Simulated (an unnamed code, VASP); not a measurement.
One calculation of ScAl7N8, two programs

```
Al Sc N
1.0
     6.37083    0.00000    0.00000
    -3.18541    5.51730    0.00000
     0.00000    0.00000   10.15037
Al Sc N
14 2 16
Direct
  0.33643 0.16357 0.25101
  0.33643 0.16357 0.75101
  0.16815 0.83407 0.99954
  0.33643 0.67287 0.25101
  0.16815 0.83407 0.49954
  0.33643 0.67287 0.75101
  0.66593 0.33185 0.99954
  0.82713 0.16357 0.25101
  0.66593 0.33185 0.49954
  0.82713 0.16357 0.75101
  0.66593 0.83407 0.99954
  0.83333 0.66667 0.24914
  0.66593 0.83407 0.49954
  0.83333 0.66667 0.74914
  0.16667 0.33333 0.99663
  0.16667 0.33333 0.49663
  0.16667 0.33333 0.20715
  0.34384 0.15616 0.43817
  0.16667 0.33333 0.70715
  0.34384 0.15616 0.93817
  0.16543 0.83272 0.18951
  0.34384 0.68767 0.43817
  0.16543 0.83272 0.68951
  0.34384 0.68767 0.93817
  0.66728 0.33457 0.18951
  0.81233 0.15616 0.43817
  0.66728 0.33457 0.68951
  0.81233 0.15616 0.93817
  0.66728 0.83272 0.18951
  0.83333 0.66667 0.44036
  0.66728 0.83272 0.68951
  0.83333 0.66667 0.94036
```

Alike in both runs: functional PBE; k mesh 4 × 4 × 3; no spin polarisation.

The unnamed code relaxed the structure, and its values are those at the end. VASP's run is a single point on that final structure, the one shown.

|  | VASP | unnamed code |
| --- | --- | --- |
| version | VASP 6.6.1 | unnamed code |
| potentials or method | VASP PAW PBE potentials, release 64 (Al, Sc_sv, N) | scalar-relativistic, plane waves, PAW |
| plane-wave cutoff (eV) | 520 | 420 |
| occupations | gaussian, width 0.01 eV | fixed |
| valence electrons in the cell | 144 | 144 |

|  | VASP | unnamed code | unnamed code less VASP |
| --- | --- | --- | --- |
| gap on the k mesh at the Fermi level (eV) | 3.87 | 3.86 | -0.009 |
| least direct gap on the mesh (eV) | 3.87 | 3.86 | -0.009 |
| pressure (GPa) | -1.0 | -0.9 | +0.09 |
| rms of the force components (eV/Å) | 0.018 | 0.000 | -0.0181 |

The unnamed code's warnings: stress scf threshold loose.

How long it took:

- unnamed code: 37 s of wall time on 8 threads of an Intel Xeon Platinum 8259CL (Skylake/Cascade Lake), started by `dft run input.yaml --threads 8 --pin off --max-ram 20480MiB --backend cpu --events-out ev --progress --plain --runs-dir out`.

Each run was timed once on a shared host, so it is rough. The unnamed code's time covers its whole relaxation, of 5 steps. The unnamed code was a development build.
